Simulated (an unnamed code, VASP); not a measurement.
W2N3 in VASP and in the unnamed code

```
W N
1.0
     3.12627    0.00000    0.00000
    -1.56314    2.70743    0.00000
     0.00000    0.00000   15.30457
W N
4 6
Direct
  0.66667 0.33333 0.15464
  0.33333 0.66667 0.84536
  0.33333 0.66667 0.65464
  0.66667 0.33333 0.34536
  0.66667 0.33333 0.91822
  0.33333 0.66667 0.08178
  0.33333 0.66667 0.41822
  0.66667 0.33333 0.58178
  0.66667 0.33333 0.75000
  0.33333 0.66667 0.25000
```

Change from the starting cell: strain +0.080 along x and y, +0.000 along z, atoms carried along.

Alike in both runs: task single point; functional PBE; dispersion D3(BJ); k mesh 18 × 18 × 4; occupations gaussian, width 0.15 eV; no spin polarisation.

|  | VASP | unnamed code |
| --- | --- | --- |
| version | VASP 6.6.1 | unnamed code |
| potentials or method | VASP PAW PBE potentials, release 64 (W_sv, N) | scalar-relativistic, plane waves, PAW |
| plane-wave cutoff (eV) | 520 | 420 |
| valence electrons in the cell | 86 | 86 |

The unnamed code gave:

- gap on the k mesh at the Fermi level (eV): none
- pressure (GPa): -35.6
- traceless stress, the component that is largest in VASP (GPa): 20.28
- rms of the force components (eV/Å): 0.739

Q: Estimate VASP's values.

A: gap on the k mesh at the Fermi level (eV): none; pressure (GPa): -34.8; traceless stress, the component that is largest in VASP (GPa): 20.26; rms of the force components (eV/Å): 0.712.

Atom by atom the forces differ by 0.029 eV/Å (rms over components). A gap of «none» marks a metal or a gap that the smearing closes. Both programs put the cell under strong tension, so it lies far from rest at this level.

Neither program's run includes spin-orbit coupling. Noted on VASP's run: the cell as given lies far from equilibrium.

Time and hardware:

|  | VASP | unnamed code |
| --- | --- | --- |
| wall time | not given | 65 s |
| run on | 1 core | 2 threads |
| processor | Intel Xeon Platinum 8259CL (Skylake/Cascade Lake) | Intel Xeon at 2.5 GHz (Skylake/Cascade Lake) |
| launch command | `mpirun -np 1 vasp_std > vasp.out` | `dft run input.yaml --threads 2 --pin off --max-ram 5120MiB --backend cpu --events-out ev --progress --plain --runs-dir out` |

Each time is that of a single run on a shared host, so it is rough. A run may also have computed things that aren't shown. The unnamed code was a development build.
